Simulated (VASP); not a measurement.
Write the native input for VASP 6.6.1 that does the following.

| Item | Value |
| --- | --- |
| Task | single point |
| Functional | PBE |
| Potentials or basis | VASP PAW PBE potentials, release 64 (Ag, Mg, Sn_d, Se) |
| Cutoff | 520 eV |
| k mesh | 6 × 6 × 6 |
| Occupations | gaussian, width 0.01 eV |
| Spin | no spin polarisation |
| Dipole correction | no |
| Further INCAR settings | ALGO = Normal; EDIFF = 1e-06; NBANDS = 41 |

The structure of MgAg2SnSe4 lies in POSCAR:

```
MgAg2SnSe4
1.0
   -3.0727077927      3.0727077927      5.9714304638
    3.0727077927     -3.0727077927      5.9714304638
    3.0727077927      3.0727077927     -5.9714304638
Ag Mg Sn Se
2 1 1 4
Direct
    0.0000000000      0.0000000000      0.0000000000
    0.7500000000      0.2500000000      0.5000000000
    0.2500000000      0.7500000000      0.5000000000
    0.5000000000      0.5000000000      0.0000000000
    0.1349149478      0.6219402154      1.0080662414
    0.3780597846      0.3861260260      0.5129747324
    0.6138739740      0.1268487064     -0.0080662414
    0.8731512936      0.8650850522      0.4870252676
```

These files were run (other wordings do the same):

INCAR

```
ALGO = Normal
EDIFF = 1E-6
ENCUT = 520
GGA = PE
ISIF = 2
ISMEAR = 0
LASPH = T
LCHARG = F
LREAL = F
LWAVE = F
NBANDS = 41
NELM = 80
PREC = Accurate
SIGMA = 0.01
```

KPOINTS

```
k-points
0
Gamma
  6 6 6
```

Potentials or basis: VASP PAW PBE potentials, release 64 (Ag, Mg, Sn_d, Se).

Launch:

```bash
$ cat potpaw_PBE.64/Ag/POTCAR potpaw_PBE.64/Mg/POTCAR potpaw_PBE.64/Sn_d/POTCAR potpaw_PBE.64/Se/POTCAR > POTCAR
$ mpirun -np 1 vasp_std > vasp.out
```

It gave:

```json
{
 "Pressure": "0.0 GPa",
 "Largest force": "0.009 eV/Å",
 "Band gap on the k mesh": "0.25 eV"
}
```

Caveat: semilocal functionals underestimate gaps, and a narrow one can read as zero; spin-orbit coupling is left out, which moves the levels of the heavy elements.

Wall time 7.2 min on 1 thread of Intel(R) Xeon(R) Platinum 8488C (Sapphire Rapids), with other jobs on the host, peak memory 0.67 GiB.
